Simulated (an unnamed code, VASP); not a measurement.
SnO in VASP and in the unnamed code

The input INCAR:

```
SYSTEM = SnO
ALGO     = Normal         ! electronic algorithm
EDIFF    = 1E-6           ! SCF threshold, eV
ENCUT    = 520            ! plane-wave cutoff, eV
ISIF     = 2              ! what is computed and relaxed
ISMEAR   = 0              ! smearing method
LASPH    = .True.         ! aspherical terms in the spheres
LCHARG   = .False.        ! write CHGCAR
LREAL    = .False.        ! projectors in reciprocal space
LWAVE    = .False.        ! write WAVECAR
NBANDS   = 28             ! bands
NELM     = 80             ! most SCF steps
PREC     = Accurate       ! precision mode
SIGMA    = 0.05           ! smearing width, eV
```

Contents of KPOINTS:

```
k-points
0
Gamma
  8 6 6
  0 0 0
```

File POSCAR:

```
SnO
1.0
    3.3550050000      0.0000000000      0.0000000000
    0.0000000000      5.6741040000      0.0000000000
    0.0000000000      0.0000000000      4.2219700000
Sn O
2 2
Direct
   -0.0474213975      0.2038695024      0.5664366572
    0.5000000000      0.7680910000      0.0131440000
    0.0000000000      0.8912500000      0.7368570000
    0.5000000000      0.1087500000      0.2368570000
```

Input for the unnamed code:

```yaml
crystal:
  lattice:
    - [3.355005, 0.0, 0.0]
    - [0.0, 5.674104, 0.0]
    - [0.0, 0.0, 4.22197]
  atoms:
    - { symbol: Sn, position: [-0.0474213975, 0.2038695024, 0.5664366572] }
    - { symbol: Sn, position: [0.5, 0.768091, 0.013144] }
    - { symbol: O, position: [0.0, 0.89125, 0.736857] }
    - { symbol: O, position: [0.5, 0.10875, 0.236857] }
basis:
  ecutwfc: 420
kpoints:
  mp_grid: { grid: [8, 6, 6] }
hamiltonian:
  xc: lda
scf:
  occupations: { method: gaussian, width: 0.05 }
output:
  forces: true
  stress: true
  eigenvalues: true
```

Alike in both runs: task single point; functional LDA; k mesh 8 × 6 × 6; occupations gaussian, width 0.05 eV; no spin polarisation.

|  | VASP | unnamed code |
| --- | --- | --- |
| version | VASP 6.6.1 | unnamed code |
| potentials or method | VASP PAW LDA potentials, release 64 (Sn_d, O) | scalar-relativistic, plane waves, PAW |
| plane-wave cutoff (eV) | 520 | 420 |
| valence electrons in the cell | 40 | 40 |

The unnamed code gave:

| Property | Result |
| --- | --- |
| gap on the k mesh at the Fermi level (eV) | 1.43 |
| least direct gap on the mesh (eV) | 1.89 |
| pressure (GPa) | -0.9 |
| traceless stress, the component that is largest in VASP (GPa) | 6.39 |
| rms of the force components (eV/Å) | 1.154 |

**Question.** Estimate VASP's values.

**Answer.** gap on the k mesh at the Fermi level (eV): 1.40; least direct gap on the mesh (eV): 1.86; pressure (GPa): -0.6; traceless stress, the component that is largest in VASP (GPa): 6.54; rms of the force components (eV/Å): 1.177.

LDA's correlation is that of Perdew and Zunger in VASP and of Perdew and Wang (1992) in the unnamed code. Atom by atom the forces differ by 0.049 eV/Å (rms over components).

How long it took:

- unnamed code: 25 s of wall time on 1 thread of an Arm Neoverse V1, started by `dft run input.yaml --threads 1 --pin off --max-ram 2560MiB --backend cpu --events-out ev --progress --plain --runs-dir out`.

Each time is that of a single run on a host shared with other jobs, which can slow it. A run may also have computed things that aren't shown. The unnamed code was a development build.
